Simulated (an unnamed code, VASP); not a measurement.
TiO2 in VASP and in the unnamed code

File INCAR:

```
SYSTEM = TiO2
ALGO = Normal
EDIFF = 1E-6
EDIFFG = -0.01
ENCUT = 600
GGA = PE
IBRION = 2
ISIF = 3
ISMEAR = -1
KPAR = 4
LASPH = .TRUE.
LCHARG = .FALSE.
LREAL = .FALSE.
LWAVE = .FALSE.
NELM = 80
NSW = 60
PREC = Accurate
SIGMA = 0.05
```

KPOINTS

```
k-points
0
G
  6 6 6
  0 0 0
```

File POSCAR:

```
TiO2
1.0
    4.8126997814      0.0000000000      0.0000000000
    0.0000000000      4.8718844600      0.0000000000
   -0.8628854487      0.0000000000      4.9665942755
Ti O
4 8
Direct
    0.2774352600      0.0528083600      0.2131482700
    0.7225647400      0.5528083600      0.2868517300
    0.7225647400      0.9471916400      0.7868517300
    0.2774352600      0.4471916400      0.7131482700
    0.0638382200      0.1769655200      0.8515567400
    0.9361617800      0.6769655200      0.6484432600
    0.9361617800      0.8230344800      0.1484432600
    0.0638382200      0.3230344800      0.3515567400
    0.4453609900      0.7576317400      0.4667718600
    0.5546390100      0.2576317400      0.0332281400
    0.5546390100      0.2423682600      0.5332281400
    0.4453609900      0.7423682600      0.9667718600
```

File input.yaml:

```yaml
crystal:
  lattice:
    - [4.8126997814, 0.0, 0.0]
    - [0.0, 4.87188446, 0.0]
    - [-0.8628854487, 0.0, 4.9665942755]
  atoms:
    - { symbol: Ti, position: [0.27743526, 0.05280836, 0.21314827] }
    - { symbol: Ti, position: [0.72256474, 0.55280836, 0.28685173] }
    - { symbol: Ti, position: [0.72256474, 0.94719164, 0.78685173] }
    - { symbol: Ti, position: [0.27743526, 0.44719164, 0.71314827] }
    - { symbol: O, position: [0.06383822, 0.17696552, 0.85155674] }
    - { symbol: O, position: [0.93616178, 0.67696552, 0.64844326] }
    - { symbol: O, position: [0.93616178, 0.82303448, 0.14844326] }
    - { symbol: O, position: [0.06383822, 0.32303448, 0.35155674] }
    - { symbol: O, position: [0.44536099, 0.75763174, 0.46677186] }
    - { symbol: O, position: [0.55463901, 0.25763174, 0.03322814] }
    - { symbol: O, position: [0.55463901, 0.24236826, 0.53322814] }
    - { symbol: O, position: [0.44536099, 0.74236826, 0.96677186] }
hamiltonian:
  xc: pbe
  pseudopotentials: { kind: paw }
kpoints:
  mp_grid: { grid: [6, 6, 6] }
scf:
  occupations: { method: fermi_dirac, width: 0.05 }
output:
  forces: true
  stress: true
  eigenvalues: true
relax:
  f_tol: 0.01
  max_steps: 40
  cell: { stress_tol: 0.05 }
```

Alike in both runs: task relaxation of cell and atoms; functional PBE; k mesh 6 × 6 × 6; occupations fermi-dirac, width 0.05 eV; no spin polarisation.

|  | VASP | unnamed code |
| --- | --- | --- |
| version | VASP 6.6.1 | unnamed code |
| potentials or method | VASP PAW PBE potentials, release 64 (Ti_sv, O) | unnamed-code PAW |
| plane-wave cutoff (eV) | 600 | 420 |
| valence electrons in the cell | 96 | 96 |

VASP gave:

- gap on the k mesh at the Fermi level, each at its own relaxed structure (eV): 2.30
- relaxed volume (Å³/atom): 9.95
- relaxed length of the cell vector where the two differ most in proportion (Å): 5.095

Question: What did the unnamed code give for the same quantities?

Answer: gap on the k mesh at the Fermi level, each at its own relaxed structure (eV): 2.37; relaxed volume (Å³/atom): 9.96; relaxed length of the cell vector where the two differ most in proportion (Å): 5.104.

Noted on the unnamed code's run: the plane-wave basis is chosen anew once the cell has moved, so the energies of steps on either side of that aren't comparable.

Time and hardware:

|  | VASP | unnamed code |
| --- | --- | --- |
| wall time | not given | 115 s |
| run on | 4 cores (one MPI rank each) | 4 threads |
| processor | Intel Xeon 6975P-C (Granite Rapids) | Arm Neoverse V1 |
| launch command | `mpirun -np 4 vasp_std > vasp.out` | `dft run input.yaml --threads 4 --pin off --max-ram 11264MiB --backend cpu --events-out ev --progress --plain --runs-dir out` |

Each time is that of a single run on a shared host, so it is rough. The unnamed code's time covers its whole relaxation, of 10 steps. The unnamed code was a development build.
